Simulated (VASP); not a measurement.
A run of VASP 6.6.1 is set up as follows.

The input INCAR:

```
SYSTEM = Al4C
PREC     = Accurate       ! precision mode
ENCUT    = 520            ! plane-wave cutoff, eV
EDIFF    = 1E-6           ! SCF threshold, eV
ISMEAR   = 0              ! smearing method
SIGMA    = 0.1            ! smearing width, eV
LREAL    = .False.        ! projectors in reciprocal space
LASPH    = .True.         ! aspherical terms in the spheres
NELM     = 120            ! most SCF steps
ALGO     = Normal         ! electronic algorithm
ISIF     = 2              ! what is computed and relaxed
LWAVE    = .False.        ! write WAVECAR
LCHARG   = .False.        ! write CHGCAR
LDIPOL   = .True.       
IDIPOL   = 3            
DIPOL    = 0.5 0.5 0.337
GGA      = PE             ! functional
NBANDS   = 16             ! bands
GGA_COMPAT= .False.      
NELMDL   = -8
```

File KPOINTS:

```
regular mesh
0
Gamma
  9 7 1
  0 0 0
```

Contents of POSCAR:

```
Al4C
1.0
    2.8567582919      0.0000000000      0.0000000000
    0.0000000000      4.0400663209      0.0000000000
    0.0000000000      0.0000000000     19.7432786534
Al C
4 1
Direct
    0.5000000000      0.5000000000      0.2026005949
    0.0000000000      0.0000000000      0.2749482111
    0.5000000000      0.5000000000      0.3495466412
    0.0000000000      0.0000000000      0.4175232897
    0.3333333333      0.4000000000      0.4425254154
```

Potentials or basis: VASP PAW PBE potentials, release 64 (Al, C).

Command:

```sh
$ cat potpaw_PBE.64/Al/POTCAR potpaw_PBE.64/C/POTCAR > POTCAR
$ mpirun -np 1 vasp_std > vasp.out
```

**Question.** Predict the band gap on the k mesh.

**Answer.** Zero (band 8 reaches -0.01 eV, above the bottom of band 9 at -1.26 eV).

**Question.** What does it give for the largest force?

**Answer.** 1.242 eV/Å.

Forces on the atoms (eV/Å):
```
Al   0.050 -0.020  0.389
Al  -0.152 -0.252 -0.158
Al   0.245  0.444 -1.134
Al  -0.370 -0.594  0.878
C    0.227  0.422  0.025
```

Timing: the PBE single point behind this (5 atoms in its input) needed 1.7 min on one MPI rank of Intel Xeon 6975P-C (Granite Rapids). The host was shared, so the time is rough.
